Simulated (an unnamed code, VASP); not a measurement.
One calculation of InSb, two programs

INCAR

```
SYSTEM = InSb
PREC     = Accurate       ! precision mode
ENCUT    = 500            ! plane-wave cutoff, eV
EDIFF    = 1E-7           ! SCF threshold, eV
ISMEAR   = -5             ! smearing method
SIGMA    = 0.1            ! smearing width, eV
LREAL    = .False.        ! projectors in reciprocal space
LASPH    = .True.         ! aspherical terms in the spheres
NELM     = 120            ! most SCF steps
ALGO     = Normal         ! electronic algorithm
ISIF     = 3              ! what is computed and relaxed
LWAVE    = .False.        ! write WAVECAR
LCHARG   = .False.        ! write CHGCAR
GGA      = PS             ! functional
IBRION   = 2              ! ionic algorithm
NSW      = 60             ! ionic steps
EDIFFG   = -0.01          ! ionic threshold
GGA_COMPAT= .False.      
NELMIN   = 4
```

File KPOINTS:

```
Automatic mesh
0
Gamma
  5 5 5
  0 0 0
```

POSCAR

```
InSb
1.0
    0.0000000000      3.1242040000      3.1242040000
    3.1242040000      0.0000000000      3.1242040000
    3.1242040000      3.1242040000      0.0000000000
In Sb
1 1
Direct
    0.0000000000      0.0000000000      0.0000000000
    0.5000000000      0.5000000000      0.5000000000
```

Input for the unnamed code:

```yaml
crystal:
  lattice:
    - [0.0, 3.124204, 3.124204]
    - [3.124204, 0.0, 3.124204]
    - [3.124204, 3.124204, 0.0]
  atoms:
    - { symbol: In, position: [0.0, 0.0, 0.0] }
    - { symbol: Sb, position: [0.5, 0.5, 0.5] }
  symmetry: { tolerance: 0.0003 }
kpoints:
  mp_grid: { grid: [5, 5, 5], shift: [0, 0, 0] }
magnetization:
  spin_polarized: false
scf:
  occupations: { method: tetrahedron }
hamiltonian:
  pseudopotentials: { kind: paw }
  xc: pbesol
basis:
  ecutwfc: 420
output:
  forces: true
  stress: true
  eigenvalues: true
relax:
  max_steps: 40
  cell: {}
```

Alike in both runs: task relaxation of cell and atoms; functional PBEsol; k mesh 5 × 5 × 5; occupations tetrahedron; no spin polarisation.

|  | VASP | unnamed code |
| --- | --- | --- |
| version | VASP 6.6.1 | unnamed code |
| potentials or method | VASP PAW PBE potentials, release 64 (In_d, Sb), cutoff 500 eV | PAW plane waves |
| valence electrons in the cell | 18 | 28 |

|  | VASP | unnamed code | unnamed code less VASP |
| --- | --- | --- | --- |
| gap on the k mesh at the Fermi level, each at its own relaxed structure (eV) | none | none | - |
| relaxed volume (Å³/atom) | 27.32 | 27.30 | -0.016 |
| relaxed cell length with the largest relative difference (Å) | 4.259 | 4.258 | -0.0008 |

VASP's potentials were made for PBE, not for PBEsol. A gap of «none» marks a metal or a gap that the smearing closes. VASP's potentials hold 18 valence electrons a cell and the unnamed code's 28, so a difference there can come from the potentials and not from the codes. The unnamed code's warnings: band table not solved further, forces under tetrahedra, tetrahedron derivatives may miss energy slope.

Spin-orbit coupling is off throughout.

Run times:

|  | unnamed code | VASP |
| --- | --- | --- |
| wall time | 8 s | not given |
| run on | 1 thread | 1 core |
| processor | Arm Neoverse N1 | AMD EPYC 7R13 |
| launch command | `dft run input.yaml --threads 1 --pin off --max-ram 2560MiB --backend cpu --events-out ev --progress --plain --runs-dir out` | `mpirun -np 1 vasp_std > vasp.out` |

Each time is that of a single run on a host shared with other jobs, which can slow it. The unnamed code's time covers its whole relaxation, of 5 steps. The unnamed code was a development build.
